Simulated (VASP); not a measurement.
# SiGe5C6 (P3m1) in VASP: notebook

Runs on SiGe5C6. Level: PBE. Tasks: single point, relaxation of cell and atoms.

All numbers are computed with VASP 6.6.1; they aren't measurements. Logs are shortened: lines on timing, memory, paths and dates and some standing lists are left out, and cuts for length are marked.

### 1 The cell of the first run

Symmetry: P3m1, No. 156, trigonal system. Conventional cell: a = 3.223 Å, b = 3.223 Å, c = 15.913 Å, α = 90.00°, β = 90.00°, γ = 120.00°. Within 2.5 Å of Si (site symmetry 3m) lie 4 C at 1.90 to 1.95 Å. Ge (site symmetry 3m) has 4 C at 1.98 to 2.00 Å within 2.6 Å. Within 2.6 Å of Ge (site symmetry 3m) lie 4 C at 1.98 to 2.02 Å. Ge (site symmetry 3m) has 4 C at 1.98 to 2.00 Å within 2.6 Å. Ge (site symmetry 3m) has 4 C at 1.98 to 2.00 Å within 2.6 Å. Within 2.6 Å of Ge (site symmetry 3m) lie 4 C at 1.98 to 2.00 Å. Within 2.6 Å of C (site symmetry 3m) lie 4 Ge at 1.98 to 2.00 Å. Within 2.6 Å of C (site symmetry 3m) lie 3 Si at 1.95 Å and 1 Ge at 2.02 Å.

### 2 Single point, PBE

The input, INCAR:

```
PREC = Accurate
ENCUT = 600
EDIFF = 1E-6
ISMEAR = 0
SIGMA = 0.1
LREAL = False
LASPH = True
NELM = 120
ALGO = Normal
ISIF = 2
LWAVE = False
LCHARG = False
GGA = PE
NBANDS = 61
GGA_COMPAT = False
```

The input, KPOINTS:

```
regular mesh
0
Gamma
  6 6 1
```

The input, POSCAR:

```
SiGe5C6
1.0
    3.2231485876      0.0000000000      0.0000000000
   -1.6115742938      2.7913285570      0.0000000000
    0.0000000000      0.0000000000     15.9131619668
Si Ge C
1 5 6
Direct
    0.6666666667      0.3333333333      0.5024158562
    0.3333333333      0.6666666667      0.0014888281
    0.3333333333      0.6666666667      0.3382472710
    0.3333333333      0.6666666667      0.6650654914
    0.6666666667      0.3333333333      0.1697972653
    0.6666666667      0.3333333333      0.8332396687
    0.3333333333      0.6666666667      0.1273702023
    0.3333333333      0.6666666667      0.4650448311
    0.3333333333      0.6666666667      0.7907834764
    0.6666666667      0.3333333333      0.2956281420
    0.6666666667      0.3333333333      0.6218715642
    0.6666666667      0.3333333333      0.9590473834
```

Potentials or basis: VASP PAW PBE potentials, release 64 (Si, Ge_d, C).

Command:

```bash
cat potpaw_PBE.64/Si/POTCAR potpaw_PBE.64/Ge_d/POTCAR potpaw_PBE.64/C/POTCAR > POTCAR
mpirun -np 1 vasp_std > vasp.out
```

OUTCAR:

```text
PREC = Accurate
   ENCUT = 600
   EDIFF = 1E-6
   ISMEAR = 0
   LREAL = False
   LASPH = True
   NELM = 120
   ISIF = 2
   GGA = PE

 ion  position               nearest neighbor table
   1  0.667  0.333  0.502-  11 1.90   8 1.95   8 1.95   8 1.95
   2  0.333  0.667  0.001-  12 1.98  12 1.98  12 1.98   7 2.00
   3  0.333  0.667  0.338-  10 1.98  10 1.98  10 1.98   8 2.02
   4  0.333  0.667  0.665-  11 1.98  11 1.98  11 1.98   9 2.00
   5  0.667  0.333  0.170-   7 1.98   7 1.98   7 1.98  10 2.00
   6  0.667  0.333  0.833-   9 1.98   9 1.98   9 1.98  12 2.00
   7  0.333  0.667  0.127-   5 1.98   5 1.98   5 1.98   2 2.00
   8  0.333  0.667  0.465-   1 1.95   1 1.95   1 1.95   3 2.02
   9  0.333  0.667  0.791-   6 1.98   6 1.98   6 1.98   4 2.00
  10  0.667  0.333  0.296-   3 1.98   3 1.98   3 1.98   5 2.00
  11  0.667  0.333  0.622-   1 1.90   4 1.98   4 1.98   4 1.98
  12  0.667  0.333  0.959-   2 1.98   2 1.98   2 1.98   6 2.00

  LATTYP: Found a hexagonal cell.
 ALAT       =     3.2231485876
 C/A-ratio  =     4.9371481129

  Lattice vectors:

 A1 = (   3.2231485876,   0.0000000000,   0.0000000000)
 A2 = (  -1.6115742938,   2.7913285570,   0.0000000000)
 A3 = (   0.0000000000,   0.0000000000,  15.9131619668)

Analysis of symmetry for initial positions (statically):
=====================================================================
 Subroutine PRICEL returns:
 Original cell was already a primitive cell.

 Routine SETGRP: Setting up the symmetry group for a
 hexagonal supercell.

 Subroutine GETGRP returns: Found  6 space group operations
 (whereof  6 operations were pure point group operations)
 out of a pool of 24 trial point group operations.

The static configuration has the point symmetry C_3v.

Analysis of symmetry for dynamics (positions and initial velocities):
=====================================================================
 Subroutine PRICEL returns:
 Original cell was already a primitive cell.

 Routine SETGRP: Setting up the symmetry group for a
 hexagonal supercell.

 Subroutine GETGRP returns: Found  6 space group operations
 (whereof  6 operations were pure point group operations)
 out of a pool of 24 trial point group operations.

The dynamic configuration has the point symmetry C_3v.

 Subroutine INISYM returns: Found  6 space group operations
 (whereof  6 operations are pure point group operations),
 and found     1 'primitive' translations

----------------------------------------------------------------------------------------

                                     Primitive cell

  volume of cell :     143.1686

  direct lattice vectors                    reciprocal lattice vectors
     3.223148588  0.000000000  0.000000000     0.310255631  0.179126172  0.000000000
    -1.611574294  2.791328557  0.000000000     0.000000000  0.358252345  0.000000000
     0.000000000  0.000000000 15.913161967     0.000000000  0.000000000  0.062841062

  length of vectors
     3.223148588  3.223148588 15.913161967     0.358252345  0.358252345  0.062841062

  position of ions in fractional coordinates (direct lattice)
     0.666666667  0.333333333  0.502415856
     0.333333333  0.666666667  0.001488828
     0.333333333  0.666666667  0.338247271
     0.333333333  0.666666667  0.665065491
     0.666666667  0.333333333  0.169797265
     0.666666667  0.333333333  0.833239669
     0.333333333  0.666666667  0.127370202
     0.333333333  0.666666667  0.465044831
     0.333333333  0.666666667  0.790783476
     0.666666667  0.333333333  0.295628142
     0.666666667  0.333333333  0.621871564
     0.666666667  0.333333333  0.959047383

  ion indices of the primitive-cell ions
   primitive index   ion index
                 1           1
                 2           2
                 3           3
                 4           4
                 5           5
                 6           6
                 7           7
                 8           8
                 9           9
                10          10
                11          11
                12          12

----------------------------------------------------------------------------------------

 KPOINTS: regular mesh

Automatic generation of k-mesh.
 Grid dimensions read from file:
 generate k-points for:    6    6    1

 Generating k-lattice:

  Cartesian coordinates                     Fractional coordinates (reciprocal lattice)
     0.051709272  0.029854362  0.000000000     0.166666667 -0.000000000  0.000000000
     0.000000000  0.059708724  0.000000000     0.000000000  0.166666667  0.000000000
     0.000000000  0.000000000  0.062841062     0.000000000  0.000000000  1.000000000

  Length of vectors
     0.059708724  0.059708724  0.062841062

  Shift w.r.t. Gamma in fractional coordinates (k-lattice)
     0.000000000  0.000000000  0.000000000

 Subroutine IBZKPT returns following result:
 ===========================================

 Found      7 irreducible k-points:

 Following reciprocal coordinates:
            Coordinates               Weight
  0.000000  0.000000  0.000000      1.000000
  0.166667  0.000000  0.000000      6.000000
  0.333333  0.000000  0.000000      6.000000
  0.500000 -0.000000  0.000000      3.000000
  0.166667  0.166667  0.000000      6.000000
  0.333333  0.166667  0.000000     12.000000
  0.333333  0.333333  0.000000      2.000000
   k-points           NKPTS =      7   k-points in BZ     NKDIM =      7   number of bands    NBANDS=     61
   number of dos      NEDOS =    301   number of ions     NIONS =     12
   total plane-waves  NPLWV = 100352
   dimension x,y,z NGX =    28 NGY =   28 NGZ =  128
   dimension x,y,z NGXF=    56 NGYF=   56 NGZF=  256
   ions per type =               1   5   6
   NGX,Y,Z   is equivalent  to a cutoff of  14.44, 14.44, 13.37 a.u.
   NGXF,Y,Z  is equivalent  to a cutoff of  28.88, 28.88, 26.74 a.u.
 SYSTEM =  unknown system
   PREC   = accura    normal or accurate (medium, high low for compatibility)
   ISTART =      0    job   : 0-new  1-cont  2-samecut
   ICHARG =      2    charge: 1-file 2-atom 10-const
   ISPIN  =      1    spin polarized calculation?
   LNONCOLLINEAR =      F non collinear calculations
   LSORBIT =      F    spin-orbit coupling
   LASPH  =      T    aspherical Exc in radial PAW
   ENCUT  =  600.0 eV  44.10 Ry    6.64 a.u.   6.44  6.44 31.78*2*pi/ulx,y,z
   NELM   =    120;   NELMIN=  2; NELMDL= -5     # of ELM steps
   EDIFF  = 0.1E-05   stopping-criterion for ELM
   LREAL  =      F    real-space projection
   EDIFFG = 0.1E-04   stopping-criterion for IOM
   NSW    =      0    number of steps for IOM
   IBRION =     -1    ionic relax: 0-MD 1-quasi-New 2-CG
   NFREE  =      0    steps in history (QN), initial steepest desc. (CG)
   ISIF   =      2    stress and relaxation
   ISYM   =      2    0-nonsym 1-usesym 2-fastsym
   POTIM  = 0.5000    time-step for ionic-motion
   TEBEG  =    0.0;   TEEND  =   0.0 temperature during run
   PSTRESS=    0.0 pullay stress
   NELECT =      98.0000    total number of electrons
   NUPDOWN=      -1.0000    fix difference up-down
   EMIN   =  10.00;   EMAX   =-10.00  energy-range for DOS
   EFERMI =   0.00;   METHOD = LEGACY
   ISMEAR =     0;   SIGMA  =   0.10  broadening in eV -4-tet -1-fermi 0-gaus
   EFERMI_NEDOS =   21; number of points for ismear=-14 and -15
   IALGO  =     38    algorithm
   IMIX   =      4    mixing-type and parameters
     AMIX     =   0.40;   BMIX     =  1.00
     AMIX_MAG =   1.60;   BMIX_MAG =  1.00
  volume/ion in A,a.u.               =      11.93        80.51
  Fermi-wavevector in a.u.,A,eV,Ry     =   1.442783  2.726464 28.322187  2.081622
  Thomas-Fermi vector in A             =   2.561264
   LORBIT       =      0    0 simple, 1 ext, 2 COOP (PROOUT), +10 PAW based schemes
   GGA     = PE    functional components
   LHFCALC =     F    Hartree Fock is set to
   AEXX    =    0.0000 exact exchange contribution
   IVDW    =     0    specifies the selected vdW correction
   LEPSILON=     F    determine dielectric tensor
   LRPA    =     F    only Hartree local field effects (RPA)
 non-spin polarized calculation
 Gauss-broadening in eV      SIGMA  =   0.10
  energy-cutoff  :      600.00
  volume of cell :      143.17
 maximum number of plane-waves:      4805
 NGX is ok and might be reduce to    28
   NGX = 13   NGY = 13   NGZ = 63

 number of electron      98.0000019 magnetization

 Free energy of the ion-electron system (eV)
  ---------------------------------------------------
  ext. energy  EPLUGINS =         0.00000000
  ---------------------------------------------------
  free energy    TOTEN  =       -79.16537902 eV

  energy without entropy =      -79.16537902  energy(sigma->0) =      -79.16537902

 E-fermi :   7.5986     XC(G=0): -11.5152

 val. band max:        7.1081095282   @ k =   0.0000   0.0000   0.0000
 cond. band min:       9.2424193004   @ k =   0.5000  -0.0000   0.0000
 fundamental gap:      2.1343097722
 Fermi energy:         7.5985723358

 k-point     1 :       0.0000    0.0000    0.0000
  band No.  band energies     occupation
      1     -17.1751      2.00000
      2     -17.1577      2.00000
      3     -17.1556      2.00000
      4     -17.1556      2.00000
      5     -17.1512      2.00000
      6     -17.1428      2.00000
[... 53 lines left out ...]
     60      13.2309      0.00000
     61      13.4402      0.00000

 k-point     2 :       0.1667    0.0000    0.0000
  band No.  band energies     occupation
      1     -17.1775      2.00000
      2     -17.1622      2.00000
      3     -17.1557      2.00000
      4     -17.1521      2.00000
      5     -17.1457      2.00000
      6     -17.1435      2.00000
[... 309 lines left out ...]
     60      13.5821      0.00000
     61      14.1078      0.00000

 k-point     7 :       0.3333    0.3333    0.0000
  band No.  band energies     occupation
      1     -17.1787      2.00000
      2     -17.1628      2.00000
      3     -17.1566      2.00000
      4     -17.1484      2.00000
      5     -17.1381      2.00000
      6     -17.1300      2.00000
[... 53 lines left out ...]
     60      14.4403      0.00000
     61      15.0992      0.00000

------------------------ aborting loop because EDIFF is reached ----------------------------------------

  FORCE on cell =-STRESS in cart. coord.  units (eV):
  Direction    XX          YY          ZZ          XY          YZ          ZX
  --------------------------------------------------------------------------------------
  -------------------------------------------------------------------------------------
  Total       -0.4303980     -0.4303980     -0.4217309     -0.0000000      0.0000000      0.0000000
  in kB       -4.8165166     -4.8165166     -4.7195245     -0.0000000      0.0000000      0.0000000
  external PRESSURE =      -4.7841859 kB  Pullay stress =       0.0000000 kB

 VOLUME and BASIS-vectors are now :
 -----------------------------------------------------------------------------
  energy-cutoff  :      600.00
  volume of cell :      143.17
      direct lattice vectors                 reciprocal lattice vectors
     3.223148588  0.000000000  0.000000000     0.310255631  0.179126172  0.000000000
    -1.611574294  2.791328557  0.000000000     0.000000000  0.358252345  0.000000000
     0.000000000  0.000000000 15.913161967     0.000000000  0.000000000  0.062841062

 POSITION                                       TOTAL-FORCE (eV/Angst)
 -----------------------------------------------------------------------------------
      1.61157      0.93044      7.99502         0.000000     -0.000000      0.008467
     -0.00000      1.86089      0.02369        -0.000000     -0.000000     -0.002636
     -0.00000      1.86089      5.38258         0.000000     -0.000000     -0.003422
     -0.00000      1.86089     10.58329         0.000000     -0.000000     -0.009371
      1.61157      0.93044      2.70201         0.000000     -0.000000     -0.001374
      1.61157      0.93044     13.25948         0.000000     -0.000000     -0.005794
     -0.00000      1.86089      2.02686         0.000000     -0.000000     -0.000236
     -0.00000      1.86089      7.40033        -0.000000      0.000000     -0.020022
     -0.00000      1.86089     12.58387         0.000000     -0.000000      0.012896
      1.61157      0.93044      4.70438         0.000000     -0.000000      0.001755
      1.61157      0.93044      9.89594        -0.000000     -0.000000      0.014789
      1.61157      0.93044     15.26148        -0.000000      0.000000      0.004948
 -----------------------------------------------------------------------------------
    total drift:                               -0.000000     -0.000002      0.001672

  FREE ENERGIE OF THE ION-ELECTRON SYSTEM (eV)
  ---------------------------------------------------
  free  energy   TOTEN  =       -79.1653790156 eV

  energy  without entropy=      -79.1653790156  energy(sigma->0) =      -79.16537902
```

It took 2.6 min on 1 thread of Oxide Virtual Turin-like, shared host; peak memory 0.29 GiB.

Results:

* Free energy: -79.1654 eV
* Pressure: -0.5 GPa
* Largest force: 0.020 eV/Å
* Band gap on the k mesh: 2.13 eV (least direct gap 3.00 eV)

Forces on the atoms (eV/Å):
```
Si   0.000  0.000  0.008
Ge   0.000  0.000 -0.003
Ge   0.000  0.000 -0.003
Ge   0.000  0.000 -0.009
Ge   0.000  0.000 -0.001
Ge   0.000  0.000 -0.006
C    0.000  0.000  0.000
C    0.000  0.000 -0.020
C    0.000  0.000  0.013
C    0.000  0.000  0.002
C    0.000  0.000  0.015
C    0.000  0.000  0.005
```

### 3 Single point, PBE

This run uses another cell than the first one, of 15.71 Å³/atom.

The input, INCAR:

```
PREC = Accurate ; ENCUT = 600
EDIFF = 1E-6 ; ISMEAR = 0
SIGMA = 0.1 ; LREAL = F
LASPH = T ; NELM = 120
ALGO = Normal ; ISIF = 2
LWAVE = F ; LCHARG = F
GGA = PE ; NBANDS = 61
GGA_COMPAT = F
```

The input, KPOINTS:

```
Automatic mesh
0
Gamma
  6 6 1
```

The input, POSCAR:

```
SiGe5C6
1.0
    3.5359877800      0.0000000000      0.0000000000
   -1.7679938900      3.0622552400      0.0000000000
    0.0000000000      0.0000000000     17.4086567500
Si Ge C
1 5 6
Direct
    0.6666666700      0.3333333300      0.5000000000
    0.3333333300      0.6666666700      0.0000000000
    0.3333333300      0.6666666700      0.3333333300
    0.3333333300      0.6666666700      0.6666666700
    0.6666666700      0.3333333300      0.1666666700
    0.6666666700      0.3333333300      0.8333333300
    0.3333333300      0.6666666700      0.1283333300
    0.3333333300      0.6666666700      0.4616666600
    0.3333333300      0.6666666700      0.7950000000
    0.6666666700      0.3333333300      0.2950000000
    0.6666666700      0.3333333300      0.6283333300
    0.6666666700      0.3333333300      0.9616666600
```

Potentials or basis: VASP PAW PBE potentials, release 64 (Si, Ge_d, C).

Command:

```bash
cat potpaw_PBE.64/Si/POTCAR potpaw_PBE.64/Ge_d/POTCAR potpaw_PBE.64/C/POTCAR > POTCAR
mpirun -np 1 vasp_std > vasp.out
```

Wall time 2.4 min (1 thread of Oxide Virtual Turin-like, shared host); peak memory 0.32 GiB.

It converged, with:

```yaml
Free_energy: -74.1385 eV
Pressure: -26.4 GPa
Largest_force: 1.079 eV/Å
Band_gap_on_the_k_mesh: 0.73 eV
```

Forces in eV/Å, atoms in the order of the input:
```
Si   0.000  0.000  0.381
Ge   0.000  0.000  0.420
Ge   0.000  0.000  0.442
Ge   0.000  0.000  0.346
Ge   0.000  0.000  0.424
Ge   0.000  0.000  0.426
C    0.000  0.000 -0.420
C    0.000  0.000  0.342
C    0.000  0.000 -0.429
C    0.000  0.000 -0.427
C    0.000  0.000 -1.079
C    0.000  0.000 -0.427
```

Stress tensor (GPa, compression positive):
```
-27.01   0.00   0.00
  0.00 -27.01   0.00
  0.00   0.00 -25.03
```

Levels at points of the mesh, in eV from the valence-band top:
| k point | band 45 | band 46 | band 47 | band 48 | band 49 | band 50 | band 51 | band 52 | band 53 | band 54 |
| --- | --- | --- | --- | --- | --- | --- | --- | --- | --- | --- |
| (0.00, 0.00, 0.00) | -0.56 | -0.56 | -0.26 | -0.26 | 0.00 | 0.73 | 0.94 | 1.26 | 1.39 | 1.96 |
| (0.50, 0.00, 0.00) | -1.94 | -1.91 | -1.74 | -1.69 | -1.46 | 1.51 | 1.64 | 1.75 | 1.98 | 2.01 |

Caveat: the cell stands under tension; semilocal functionals underestimate gaps, and a narrow one can read as zero; forces of over 1 eV/Å act on the atoms, so gaps and moduli don't describe the material at rest.

### 4 Relaxation of cell and atoms, PBE

This run uses another cell than the first one, of 15.71 Å³/atom.

The input, INCAR:

```
SYSTEM = SiGe5C6
ALGO = Normal
EDIFF = 1E-7
EDIFFG = -0.04
ENCUT = 600
GGA = PE
GGA_COMPAT = .FALSE.
IBRION = 2
ISIF = 3
ISMEAR = 0
LASPH = .TRUE.
LCHARG = .FALSE.
LREAL = .FALSE.
LWAVE = .FALSE.
NELM = 120
NELMIN = 4
NSW = 90
PREC = Accurate
SIGMA = 0.1
```

The input, KPOINTS:

```
k-points
0
G
  6 6 1
  0 0 0
```

POSCAR is that of step 3.

Command:

```bash
cat potpaw_PBE.64/Si/POTCAR potpaw_PBE.64/Ge_d/POTCAR potpaw_PBE.64/C/POTCAR > POTCAR
mpirun -np 1 vasp_std > vasp.out
```

Wall time 26 min (1 thread of Oxide Virtual Turin-like, shared host); peak memory 0.35 GiB.

The run converged. Its results:

```
Free energy                           : -79.2071 eV
Relaxed volume                        : 11.89 Å³/atom
Relaxed cell                          : a = 3.219 Å, b = 3.219 Å, c = 15.897 Å, α = 90.00°, β = 90.00°, γ = 120.00°
Space group after relaxing (to 0.1 Å) : P3m1 (No. 156)
Energy gained by relaxing             : 422.4 meV/atom
Ionic steps                           : 15
Pressure after relaxing               : 0.1 GPa
Largest force after relaxing          : 0.017 eV/Å
Band gap on the k mesh                : 2.14 eV (least direct gap 3.02 eV)
```

Forces on the atoms (eV/Å):
```
Si   0.000  0.000  0.007
Ge   0.000  0.000  0.003
Ge   0.000  0.000  0.017
Ge   0.000  0.000  0.012
Ge   0.000  0.000  0.006
Ge   0.000  0.000  0.011
C    0.000  0.000 -0.010
C    0.000  0.000 -0.004
C    0.000  0.000 -0.009
C    0.000  0.000 -0.017
C    0.000  0.000 -0.016
C    0.000  0.000  0.002
```

Stress tensor (GPa, compression positive):
```
0.15 0.00 0.00
0.00 0.15 0.00
0.00 0.00 0.01
```

Step by step:
| step | energy change (eV) | largest force (eV/Å) | pressure (GPa) | volume (Å³) |
| --- | --- | --- | --- | --- |
| 1 | 0.0000 | 1.0791 | -26.33 | 188.50 |
| 2 | -3.6782 | 1.2576 | 28.42 | 126.47 |
| 3 | -4.9551 | 1.2557 | 0.05 | 142.93 |
| 4 | -4.9541 | 1.2573 | 1.10 | 142.11 |
| 5 | -5.0101 | 0.6881 | 1.50 | 141.66 |
| 6 | -5.0320 | 0.3847 | 1.26 | 141.81 |
| 7 | -5.0531 | 0.2020 | -0.84 | 143.44 |
| 8 | -5.0531 | 0.2005 | -0.81 | 143.40 |
| 9 | -5.0614 | 0.1568 | -0.06 | 142.80 |
| 10 | -5.0620 | 0.1478 | 0.24 | 142.56 |
| 11 | -5.0668 | 0.1004 | 0.29 | 142.52 |
| 12 | -5.0669 | 0.1006 | 0.30 | 142.51 |
| 13 | -5.0684 | 0.0474 | -0.23 | 142.94 |
| 14 | -5.0684 | 0.0490 | -0.19 | 142.88 |
| 15 | -5.0686 | 0.0169 | 0.10 | 142.68 |

Final structure:
```
CELL_PARAMETERS angstrom
3.21922 0.00000 0.00000
-1.60961 2.78793 0.00000
0.00000 0.00000 15.89715
ATOMIC_POSITIONS crystal
Si 0.66667 0.33333 0.50241
Ge 0.33333 0.66667 0.00148
Ge 0.33333 0.66667 0.33819
Ge 0.33333 0.66667 0.66506
Ge 0.66667 0.33333 0.16979
Ge 0.66667 0.33333 0.83322
C 0.33333 0.66667 0.12739
C 0.33333 0.66667 0.46498
C 0.33333 0.66667 0.79083
C 0.66667 0.33333 0.29565
C 0.66667 0.33333 0.62195
C 0.66667 0.33333 0.95904
```

Levels at points of the mesh, in eV from the valence-band top:
| k point | band 46 | band 47 | band 48 | band 49 | band 50 | band 51 | band 52 | band 53 |
| --- | --- | --- | --- | --- | --- | --- | --- | --- |
| (0.00, 0.00, 0.00) | -0.39 | -0.23 | 0.00 | 0.00 | 3.02 | 3.42 | 3.51 | 3.69 |
| (0.50, 0.00, 0.00) | -2.24 | -2.18 | -2.13 | -1.48 | 2.14 | 2.47 | 2.64 | 2.80 |

Caveat: the volume moved by over 15 % at a fixed basis, so the end points are rough. A k mesh can miss the band edges.

(Continued in part 2 of 2.)
